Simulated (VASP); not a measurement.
## Al30Si (a cell with a defect): relaxation of the atoms with PBE

System: Al30Si (a cell with a defect).

```
Si Al
1.0
     8.10000    0.00000    0.00000
     0.00000    8.10000    0.00000
     0.00000    0.00000    8.10000
Si Al
1 30
Direct
  0.49094 0.99830 0.99704
  0.74878 0.25179 0.00003
  0.75193 0.99944 0.25038
  0.00222 0.99154 0.00123
  0.24543 0.25442 0.99977
  0.50677 0.49998 0.00437
  0.74515 0.75140 0.99124
  0.24878 0.99666 0.25281
  0.50465 0.24497 0.25001
  0.75205 0.50116 0.25364
  0.49904 0.99706 0.49759
  0.75201 0.25305 0.50649
  0.74956 0.99590 0.75243
  0.00181 0.49467 0.00098
  0.25126 0.75292 0.00387
  0.99126 0.25245 0.24635
  0.24741 0.49914 0.25385
  0.49375 0.75076 0.25208
  0.00117 0.00585 0.50344
  0.25474 0.25491 0.49562
  0.50067 0.50367 0.49431
  0.74755 0.75435 0.50142
  0.49945 0.24754 0.74957
  0.75428 0.50033 0.75556
  0.99863 0.74765 0.24261
  0.99662 0.50584 0.49408
  0.25079 0.74493 0.49421
  0.00453 0.24839 0.75090
  0.24848 0.49924 0.74732
  0.49873 0.74689 0.74841
  0.99593 0.75644 0.74936
```

- Program: VASP 6.6.1
- Task: relaxation of the atoms
- Functional: PBE
- Potentials or basis: VASP PAW PBE potentials, release 64 (Si, Al)
- Cutoff: 450 eV
- k mesh: 2 × 2 × 2
- Occupations: fermi-dirac, width 0.15 eV
- Spin: no spin polarisation
- Dipole correction: no
- Further INCAR settings: LREAL = Auto; ALGO = Normal; EDIFF = 1e-07; IBRION = 2; EDIFFG = -0.03; NSW = 80

- Energy gained by relaxing: 7.5 meV/atom
- Ionic steps: 9
- Pressure after relaxing: -1.3 GPa
- Largest force after relaxing: 0.028 eV/Å
- Band gap on the k mesh: zero (bands 47 and 48 overlap by 0.93 eV)

Forces in eV/Å, atoms in the order of the input:
```
Si   0.019  0.007  0.015
Al  -0.016  0.012  0.013
Al   0.000  0.009  0.007
Al  -0.003 -0.006  0.007
Al   0.002  0.007 -0.026
Al  -0.005  0.011  0.003
Al   0.000 -0.012  0.001
Al   0.004 -0.004  0.018
Al   0.002  0.012 -0.014
Al   0.013 -0.001  0.008
Al   0.012 -0.010 -0.008
Al   0.004  0.010 -0.008
Al   0.023 -0.010 -0.011
Al   0.017  0.004 -0.002
Al   0.001  0.013 -0.001
Al  -0.006 -0.010  0.004
Al  -0.016  0.002 -0.001
Al   0.009 -0.006 -0.012
Al   0.010 -0.003 -0.003
Al  -0.016 -0.005  0.018
Al  -0.011 -0.007  0.013
Al  -0.004 -0.004  0.002
Al  -0.007 -0.004 -0.007
Al  -0.003  0.003 -0.010
Al   0.001 -0.011  0.002
Al   0.004  0.008 -0.001
Al  -0.013 -0.005  0.021
Al  -0.011  0.004 -0.015
Al   0.000  0.001 -0.004
Al  -0.006  0.008  0.006
Al  -0.004 -0.015 -0.015
```

Stress tensor (GPa, compression positive):
```
-1.16  0.00 -0.01
 0.00 -1.58  0.00
-0.01  0.00 -1.14
```

The path:
| step | energy change (eV) | largest force (eV/Å) | pressure (GPa) |
| --- | --- | --- | --- |
| 1 | 0.0000 | 0.5274 | -1.09 |
| 2 | -0.1029 | 0.3410 | -1.19 |
| 3 | -0.1822 | 0.1860 | -1.27 |
| 4 | -0.1824 | 0.1873 | -1.27 |
| 5 | -0.2037 | 0.1329 | -1.29 |
| 6 | -0.2200 | 0.1170 | -1.29 |
| 7 | -0.2264 | 0.0662 | -1.29 |
| 8 | -0.2301 | 0.0542 | -1.29 |
| 9 | -0.2324 | 0.0277 | -1.29 |

Final structure:
```
Si Al
1.0
     8.10000    0.00000    0.00000
     0.00000    8.10000    0.00000
     0.00000    0.00000    8.10000
Si Al
1 30
Direct
  0.50315 0.99955 0.00398
  0.74746 0.24954 0.00135
  0.74618 0.99986 0.24640
  0.99778 0.00019 0.00154
  0.25273 0.24478 0.00031
  0.50140 0.49943 0.00124
  0.74647 0.75031 0.00140
  0.25122 0.00008 0.24733
  0.50184 0.24926 0.24732
  0.74689 0.50006 0.24729
  0.50061 0.00032 0.49853
  0.74738 0.25020 0.49855
  0.74655 0.00035 0.75271
  0.99710 0.50005 0.00205
  0.25277 0.75457 0.99904
  0.99754 0.25117 0.24789
  0.25085 0.50008 0.24630
  0.50113 0.75042 0.24717
  0.99860 0.00055 0.49927
  0.25231 0.24990 0.49847
  0.50255 0.50024 0.49748
  0.74769 0.74999 0.49778
  0.49883 0.24520 0.75343
  0.74689 0.49989 0.75072
  0.99747 0.74978 0.24740
  0.99834 0.50000 0.49890
  0.25168 0.75085 0.49832
  0.00048 0.24876 0.75230
  0.25192 0.49999 0.75204
  0.49910 0.75448 0.75235
  0.99949 0.75182 0.75212
```

Levels at points of the mesh, in eV from the Fermi level:
```tsv
k point	band 44	band 45	band 46	band 47	band 48	band 49	band 50	band 51
(0.00, 0.00, 0.00)	-0.17	-0.15	0.42	0.52	0.55	0.61	0.63	0.65
(0.50, 0.00, 0.00)	-0.29	-0.24	-0.14	-0.09	-0.02	0.00	0.26	0.38
(0.00, 0.50, 0.00)	-0.32	-0.30	-0.04	-0.01	0.02	0.03	0.04	0.40
(0.00, 0.00, 0.50)	-0.29	-0.25	-0.14	-0.09	-0.03	0.00	0.26	0.38
(0.50, 0.50, 0.00)	-0.86	-0.35	-0.11	-0.07	0.49	1.01	1.02	1.08
(0.00, 0.50, 0.50)	-0.86	-0.35	-0.12	-0.07	0.49	1.01	1.02	1.08
(0.50, 0.00, 0.50)	-0.79	-0.44	-0.11	-0.10	0.54	1.10	1.16	1.17
(0.50, 0.50, 0.50)	-0.44	-0.43	-0.43	-0.41	-0.41	-0.37	-0.27	-0.13
```

Wall time 11 min on 4 MPI ranks on AMD EPYC 9755 128-Core Processor (shared host), peak memory 0.31 GiB a rank.

Caveat: the k points lie up to 0.39 Å⁻¹ apart, too coarse for converged energies and pressures of a metal.
